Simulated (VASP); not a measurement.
# CdSe (P6_3mc) in VASP: vibrations by perturbation theory with LDA

Aim: the vibrations by perturbation theory of CdSe with LDA.

All numbers are computed with VASP 6.6.1; they aren't measurements. Logs are shortened: lines on timing, memory, paths and dates and some standing lists are left out, and cuts for length are marked.

### 1 The cell of the first run

The structure is hexagonal, space group P6_3mc (No. 186). The conventional cell has a = 4.346 Å, b = 4.346 Å, c = 7.090 Å, α = 90.00°, β = 90.00°, γ = 120.00°. Within 3.5 Å of Cd (site symmetry 3m) lie 4 Se at 2.66 to 2.67 Å. Within 3.5 Å of Se (site symmetry 3m) lie 4 Cd at 2.66 to 2.67 Å.

### 2 Vibrations by perturbation theory, LDA

INCAR reads:

```
SYSTEM = CdSe
ALGO = Normal
EDIFF = 1E-8
ENCUT = 520
IBRION = 8
ISIF = 2
ISMEAR = 0
LASPH = .TRUE.
LCHARG = .FALSE.
LEPSILON = .TRUE.
LREAL = .FALSE.
LWAVE = .FALSE.
NBANDS = 26
NELM = 100
NSW = 1
PREC = Accurate
SIGMA = 0.01
```

KPOINTS reads:

```
k-points
0
G
  10 10 4
  0 0 0
```

POSCAR reads:

```
CdSe
1.0
    4.3460853823      0.0000000000      0.0000000000
   -2.1730426911      3.7638203480      0.0000000000
    0.0000000000      0.0000000000      7.0898398800
Cd Se
2 2
Direct
    0.6666666667      0.3333333333      0.4999533600
    0.3333333333      0.6666666667      0.9999533600
    0.6666666667      0.3333333333      0.8759066400
    0.3333333333      0.6666666667      0.3759066400
```

Potentials or basis: VASP PAW LDA potentials, release 64 (Cd, Se).

Started as:

```sh
$ cat potpaw_LDA.64/Cd/POTCAR potpaw_LDA.64/Se/POTCAR > POTCAR
$ mpirun -np 1 vasp_std > vasp.out
```

OUTCAR:

```text
SYSTEM = CdSe
   EDIFF = 1E-8
   ENCUT = 520
   IBRION = 8
   ISIF = 2
   ISMEAR = 0
   LASPH = .TRUE.
   LEPSILON = .TRUE.
   LREAL = .FALSE.
   NELM = 100
   NSW = 1
   PREC = Accurate

 ion  position               nearest neighbor table
   1  0.667  0.333  0.500-   4 2.66   4 2.66   4 2.66   3 2.67
   2  0.333  0.667  1.000-   3 2.66   3 2.66   3 2.66   4 2.67
   3  0.667  0.333  0.876-   2 2.66   2 2.66   2 2.66   1 2.67
   4  0.333  0.667  0.376-   1 2.66   1 2.66   1 2.66   2 2.67

  LATTYP: Found a hexagonal cell.
 ALAT       =     4.3460853823
 C/A-ratio  =     1.6313162896

  Lattice vectors:

 A1 = (   4.3460853823,   0.0000000000,   0.0000000000)
 A2 = (  -2.1730426911,   3.7638203480,   0.0000000000)
 A3 = (   0.0000000000,   0.0000000000,   7.0898398800)

Analysis of symmetry for initial positions (statically):
=====================================================================
 Subroutine PRICEL returns:
 Original cell was already a primitive cell.

 Routine SETGRP: Setting up the symmetry group for a
 hexagonal supercell.

 Subroutine GETGRP returns: Found 12 space group operations
 (whereof  6 operations were pure point group operations)
 out of a pool of 24 trial point group operations.

The static configuration has the point symmetry C_3v.
 The point group associated with its full space group is C_6v.

Analysis of symmetry for dynamics (positions and initial velocities):
=====================================================================
 Subroutine PRICEL returns:
 Original cell was already a primitive cell.

 Routine SETGRP: Setting up the symmetry group for a
 hexagonal supercell.

 Subroutine GETGRP returns: Found 12 space group operations
 (whereof  6 operations were pure point group operations)
 out of a pool of 24 trial point group operations.

The dynamic configuration has the point symmetry C_3v.
 The point group associated with its full space group is C_6v.

 Subroutine INISYM returns: Found 12 space group operations
 (whereof  6 operations are pure point group operations),
 and found     1 'primitive' translations

----------------------------------------------------------------------------------------

                                     Primitive cell

  volume of cell :     115.9748

  direct lattice vectors                    reciprocal lattice vectors
     4.346085382  0.000000000  0.000000000     0.230092120  0.132843748  0.000000000
    -2.173042691  3.763820348  0.000000000     0.000000000  0.265687495  0.000000000
     0.000000000  0.000000000  7.089839880     0.000000000  0.000000000  0.141046909

  length of vectors
     4.346085382  4.346085382  7.089839880     0.265687495  0.265687495  0.141046909

  position of ions in fractional coordinates (direct lattice)
     0.666666667  0.333333333  0.499953360
     0.333333333  0.666666667  0.999953360
     0.666666667  0.333333333  0.875906640
     0.333333333  0.666666667  0.375906640

  ion indices of the primitive-cell ions
   primitive index   ion index
                 1           1
                 2           2
                 3           3
                 4           4

----------------------------------------------------------------------------------------

 KPOINTS: k-points

Automatic generation of k-mesh.
 Grid dimensions read from file:
 generate k-points for:   10   10    4

 Generating k-lattice:

  Cartesian coordinates                     Fractional coordinates (reciprocal lattice)
     0.023009212  0.013284375  0.000000000     0.100000000 -0.000000000  0.000000000
     0.000000000  0.026568750  0.000000000     0.000000000  0.100000000  0.000000000
[... 845 lines left out ...]
  ---------------------------------------------------
  ---------------------------------------------------
  free energy    TOTEN  =        -6.11276350 eV

  energy without entropy =       -6.11276350

------------------------ aborting loop because EDIFF is reached ----------------------------------------

--------------------------------------- Ionic step        2  -------------------------------------------

------------------------ aborting loop because EDIFF is reached ----------------------------------------

--------------------------------------- Ionic step        3  -------------------------------------------

------------------------ aborting loop because EDIFF is reached ----------------------------------------

 PIEZOELECTRIC TENSOR FIELD DIRECTION 3  (e Angst)
 -----------------------------------------------------------------------------
     2.90059  0.00000  0.00000           ( -0.03789 -0.00000  0.00000)
     0.00000  2.90059 -0.00000           ( -0.00000 -0.03789  0.00000)
     0.00000  0.00000 -6.16278           (  0.00000  0.00000  0.08215)

 PIEZOELECTRIC TENSOR FIELD DIRECTION 3  (C/m^2)
 -----------------------------------------------------------------------------
     0.40071  0.00000  0.00000
     0.00000  0.40071 -0.00000
     0.00000  0.00000 -0.85138

[... ionic steps 4 to 9 ...]

--------------------------------------- Ionic step       10  -------------------------------------------

------------------------ aborting loop because EDIFF is reached ----------------------------------------

[... ionic steps 11 to 11 ...]

--------------------------------------- Ionic step       12  -------------------------------------------

 Free energy of the ion-electron system (eV)
  ---------------------------------------------------
  ---------------------------------------------------
  free energy    TOTEN  =        -0.09732075 eV

  energy without entropy =       -0.09732075

------------------------ aborting loop because EDIFF is reached ----------------------------------------

 INTERNAL STRAIN TENSOR  FOR ION    3  DIRECTION 3   (eV/Angst):
 -----------------------------------------------------------------------------
     2.85220  0.00000  0.00000
     0.00000  2.85220 -0.00000
     0.00000 -0.00000 -5.44457

 MACROSCOPIC STATIC DIELECTRIC TENSOR (including local field effects in DFT)
 ------------------------------------------------------
          19.593246     0.000000     0.000000
           0.000000    19.593246     0.000000
           0.000000     0.000000    17.262988
 ------------------------------------------------------

 PIEZOELECTRIC TENSOR (including local field effects)  for field in x, y, z        (e  Angst)
          XX          YY          ZZ          XY          YZ          ZX
  --------------------------------------------------------------------------------
  x    -0.00000    -0.00000     0.00000    -0.00000     0.00000     3.19880
  y    -0.00000     0.00000     0.00000    -0.00000     3.19880     0.00000
  z     2.90059     2.90059    -6.16278     0.00000    -0.00000     0.00000

 PIEZOELECTRIC TENSOR (including local field effects)  for field in x, y, z        (C/m^2)
          XX          YY          ZZ          XY          YZ          ZX
  --------------------------------------------------------------------------------
  x    -0.00000    -0.00000     0.00000    -0.00000     0.00000     0.44191
  y    -0.00000     0.00000     0.00000    -0.00000     0.44191     0.00000
  z     0.40071     0.40071    -0.85138     0.00000    -0.00000     0.00000

 BORN EFFECTIVE CHARGES (including local field effects) (in |e|, cummulative output)
 ---------------------------------------------------------------------------------
 ion    1
    1     2.32104     0.00000    -0.00000
    2     0.00000     2.32104     0.00000
    3     0.00000     0.00000     2.47589
 ion    2
    1     2.32104     0.00000     0.00000
    2     0.00000     2.32104     0.00000
    3     0.00000     0.00000     2.47589
 ion    3
    1    -2.32104    -0.00000    -0.00000
    2    -0.00000    -2.32104    -0.00000
    3     0.00000    -0.00000    -2.47589
 ion    4
    1    -2.32104    -0.00000     0.00000
    2    -0.00000    -2.32104     0.00000
    3     0.00000     0.00000    -2.47589

 INTERNAL STRAIN TENSOR FOR ION    4 for displacements in x,y,z  (eV/Angst):
          X           Y           Z          XY          YZ          ZX
  --------------------------------------------------------------------------------
  x    -0.00000     0.00000     0.00000    -5.06329     0.00000     3.09636
  y    -5.06329     5.06329     0.00000     0.00000     2.61250     0.00000
  z     2.85220     2.85220    -5.44457     0.00000     0.00000     0.00000

 SECOND DERIVATIVES (NOT SYMMETRIZED)
 ------------------------------------
               1X          1Y          1Z          2X          2Y          2Z          3X          3Y          3Z          4X          4Y          4Z
  1X    -4.199709   -0.000000   -0.000000   -0.178221   -0.000000    0.000000    0.185018    0.000000   -0.000000    4.192913    0.000000    0.000000
  1Y    -0.000000   -4.199709    0.000000   -0.000000   -0.178221    0.000000    0.000000    0.185018    0.000000    0.000000    4.192913    0.000000
  1Z    -0.000000    0.000000   -5.384359    0.000000    0.000000    1.247895    0.000000   -0.000000    2.914369    0.000000    0.000000    1.222095
  2X    -0.178221   -0.000000    0.000000   -4.199709   -0.000000   -0.000000    4.192913    0.000000    0.000000    0.185018    0.000000    0.000000
  2Y    -0.000000   -0.178221   -0.000000   -0.000000   -4.199709    0.000000    0.000000    4.192913    0.000000    0.000000    0.185018   -0.000000
  2Z    -0.000000    0.000000    1.247895    0.000000   -0.000000   -5.384359   -0.000000    0.000000    1.222095    0.000000    0.000000    2.914369
  3X     0.192194    0.000000    0.000000    4.200392    0.000000   -0.000000   -4.768374   -0.000000    0.000000    0.375788    0.000000    0.000000
  3Y     0.000000    0.192194   -0.000000    0.000000    4.200392    0.000000   -0.000000   -4.768374    0.000000    0.000000    0.375788    0.000000
  3Z     0.000000   -0.000000    2.895582    0.000000    0.000000    1.214404    0.000000   -0.000000   -6.174877    0.000000   -0.000000    2.064891
  4X     4.200392    0.000000    0.000000    0.192194    0.000000   -0.000000    0.375788    0.000000   -0.000000   -4.768374   -0.000000    0.000000
  4Y     0.000000    4.200392    0.000000    0.000000    0.192194    0.000000    0.000000    0.375788   -0.000000   -0.000000   -4.768374   -0.000000
  4Z     0.000000    0.000000    1.214404    0.000000    0.000000    2.895582   -0.000000    0.000000    2.064891    0.000000    0.000000   -6.174877

 Eigenvectors and eigenvalues of the dynamical matrix
 ----------------------------------------------------

   1 f  =    5.198379 THz    32.662381 2PiTHz  173.399274 cm-1    21.498760 meV
             X         Y         Z           dx          dy          dz
      2.173043  1.254607  3.544589    -0.000000   -0.000000    0.231910
     -0.000000  2.509214  7.089509     0.000000    0.000000   -0.231910
      2.173043  1.254607  6.210038    -0.000000   -0.000000   -0.667995
     -0.000000  2.509214  2.665118     0.000000    0.000000    0.667995
[... 71 lines left out ...]
  12 f/i=    0.007370 THz     0.046307 2PiTHz    0.245836 cm-1     0.030480 meV
             X         Y         Z           dx          dy          dz
      2.173043  1.254607  3.544589    -0.000000    0.000000    0.541221
     -0.000000  2.509214  7.089509    -0.000000    0.000000    0.541221
      2.173043  1.254607  6.210038    -0.000000    0.000000    0.455060
     -0.000000  2.509214  2.665118    -0.000000    0.000000    0.455060

--------------------------------------------------------------------------------------------------------

 MACROSCOPIC STATIC DIELECTRIC TENSOR IONIC CONTRIBUTION
 ------------------------------------------------------
           3.833557     0.000000     0.000000
           0.000000     3.833557     0.000000
           0.000000     0.000000     4.639326
 ------------------------------------------------------

 ELASTIC MODULI CONTR FROM IONIC RELAXATION (kBar)
 Direction    XX          YY          ZZ          XY          YZ          ZX
 --------------------------------------------------------------------------------
 XX        -192.2614     83.1703    103.9614     -0.0000      0.0000      0.0000
 YY          83.1703   -192.2614    103.9614     -0.0000     -0.0000     -0.0000
 ZZ         103.9614    103.9614   -198.1459      0.0000      0.0000      0.0000
 XY          -0.0000     -0.0000      0.0000   -137.7159     -0.0000     -0.0000
 YZ           0.0000     -0.0000      0.0000     -0.0000    -49.1873     -0.0000
 ZX           0.0000     -0.0000      0.0000     -0.0000     -0.0000    -56.4169
 --------------------------------------------------------------------------------

 PIEZOELECTRIC TENSOR IONIC CONTR  for field in x, y, z        (C/m^2)
          XX          YY          ZZ          XY          YZ          ZX
  --------------------------------------------------------------------------------
  x     0.00000    -0.00000     0.00000    -0.00000    -0.00000    -0.43760
  y    -0.00000    -0.00000     0.00000    -0.00000    -0.40860    -0.00000
  z    -0.47335    -0.47335     0.90218    -0.00000    -0.00000    -0.00000
```

It took 20 min on 1 thread of Intel Xeon 6975P-C (Granite Rapids), shared host; peak memory 1.2 GiB.

Results:

```yaml
Electronic_dielectric_tensor_diagonal: 19.59, 19.59, 17.26
Born_charges_mean_of_the_diagonal: Cd +2.37; Se -2.37 e
Highest_phonon_frequency_at_Γ_LO-TO_splitting_left_out: 173 cm⁻¹
```

Phonon frequencies in cm⁻¹ (negative: imaginary):
| q point | frequencies |
| --- | --- |
| (0.000, 0.000, 0.000) | 0 0 0 39 39 120 155 160 160 161 161 173 |

Electronic dielectric tensor:
```
19.59  0.00  0.00
 0.00 19.59  0.00
 0.00  0.00 17.26
```

Born effective charge tensors (e):
atom 1, Cd
```
2.32 0.00 0.00
0.00 2.32 0.00
0.00 0.00 2.48
```
atom 2, Cd
```
2.32 0.00 0.00
0.00 2.32 0.00
0.00 0.00 2.48
```
atom 3, Se
```
-2.32  0.00  0.00
 0.00 -2.32  0.00
 0.00  0.00 -2.48
```
atom 4, Se
```
-2.32  0.00  0.00
 0.00 -2.32  0.00
 0.00  0.00 -2.48
```

Caveat: the cell stands under pressure or tension, which shifts response properties.
